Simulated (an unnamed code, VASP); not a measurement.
# GaSb: VASP beside the unnamed code

```
CELL_PARAMETERS angstrom
0.01529 3.06665 3.06665
3.06665 0.01529 3.06665
3.06665 3.06665 0.01529
ATOMIC_POSITIONS crystal
Ga 0.00000 0.00000 0.00000
Sb 0.25000 0.25000 0.25000
```

Alike in both runs: task single point; functional r2SCAN; k mesh 6 × 6 × 6; occupations gaussian, width 0.02 eV; no spin polarisation.

|  | VASP | unnamed code |
| --- | --- | --- |
| version | VASP 6.6.1 | unnamed code |
| potentials or method | VASP PAW PBE potentials, release 64 (Ga_d, Sb), cutoff 520 eV | plane waves, PAW |
| valence electrons in the cell | 18 | 28 |

|  | VASP | unnamed code | unnamed code less VASP |
| --- | --- | --- | --- |
| pressure (GPa) | 0.5 | 0.4 | -0.10 |
| traceless stress, the component that is largest in VASP (GPa) | -0.30 | -0.29 | +0.003 |

VASP's potentials were made for PBE, not for r2SCAN. VASP's potentials hold 18 valence electrons a cell and the unnamed code's 28, so a difference there can come from the potentials and not from the codes.

Neither program's run includes spin-orbit coupling.
